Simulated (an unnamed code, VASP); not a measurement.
One calculation of TaH4, two programs

The input INCAR:

```
SYSTEM = TaH4
PREC = Accurate
ENCUT = 500
EDIFF = 1E-7
ISMEAR = 0
SIGMA = 0.15
LREAL = .False.
LASPH = .True.
NELM = 120
ALGO = Normal
ISIF = 3
LWAVE = .False.
LCHARG = .False.
GGA = PE
IBRION = 2
NSW = 36
EDIFFG = -0.08
GGA_COMPAT = .False.
NELMIN = 4
```

Contents of KPOINTS:

```
Automatic mesh
0
Gamma
  4 4 4
  0 0 0
```

POSCAR

```
TaH4
1.0
   -2.5688546600      2.5688546600      1.5898452600
    2.5688546600     -2.5688546600      1.5898452600
    2.5688546600      2.5688546600     -1.5898452600
Ta H
1 4
Direct
    0.0000000000      0.0000000000      0.0000000000
    0.6000000200      0.2000000000      0.8000000100
    0.8000000000      0.6000000200      0.4000000200
    0.3999999800      0.8000000000      0.1999999900
    0.2000000000      0.3999999800      0.5999999800
```

Input for the unnamed code:

```yaml
crystal:
  lattice:
    - [-2.56885466, 2.56885466, 1.58984526]
    - [2.56885466, -2.56885466, 1.58984526]
    - [2.56885466, 2.56885466, -1.58984526]
  atoms:
    - { symbol: Ta, position: [0.0, 0.0, 0.0] }
    - { symbol: H, position: [0.60000002, 0.2, 0.80000001] }
    - { symbol: H, position: [0.8, 0.60000002, 0.40000002] }
    - { symbol: H, position: [0.39999998, 0.8, 0.19999999] }
    - { symbol: H, position: [0.2, 0.39999998, 0.59999998] }
basis:
  ecutwfc: 420
kpoints:
  mp_grid: { grid: [4, 4, 4] }
hamiltonian:
  xc: pbe
scf:
  occupations: { method: gaussian, width: 0.15 }
  lower_state_search: "off"
output:
  forces: true
  stress: true
  eigenvalues: true
relax:
  adjacent_minimum: "off"
  f_tol: 0.08
  max_steps: 16
  cell: { stress_tol: 0.8 }
```

Change from the starting cell: species swapped into the ScAg4 type (I4/m, No. 87).

Alike in both runs: task relaxation of cell and atoms; functional PBE; k mesh 4 × 4 × 4; occupations gaussian, width 0.15 eV; no spin polarisation.

|  | VASP | unnamed code |
| --- | --- | --- |
| version | VASP 6.6.1 | unnamed code |
| potentials or method | VASP PAW PBE potentials, release 64 (Ta_pv, H), cutoff 500 eV | scalar-relativistic, plane waves, PAW |
| valence electrons in the cell | 15 | 17 |

```tsv
	VASP	unnamed code	unnamed code less VASP
gap on the k mesh at the Fermi level, each at its own relaxed structure (eV)	none	none	-
relaxed volume (Å³/atom)	6.00	6.01	+0.005
relaxed cell length with the largest relative difference (Å)	3.532	3.533	+0.0008
```

A gap of «none» marks a metal or a gap that the smearing closes. VASP's potentials hold 15 valence electrons a cell and the unnamed code's 17, so a difference there can come from the potentials and not from the codes.

The k mesh is coarse, so the values compare programs but aren't converged. Spin-orbit coupling is off throughout. Noted on VASP's run: the volume moved by over 15 %.

How long it took:

- unnamed code: 2.8 s of wall time on 1 thread of an AMD EPYC 9R45 (Zen 5), started by `dft run input.yaml --threads 1 --pin off --max-ram 2560MiB --backend cpu --events-out ev --progress --plain --runs-dir out`.

Each run was timed once on a host shared with other jobs, which can slow it. The unnamed code's time covers its whole relaxation, of 6 steps. The unnamed code was a development build.
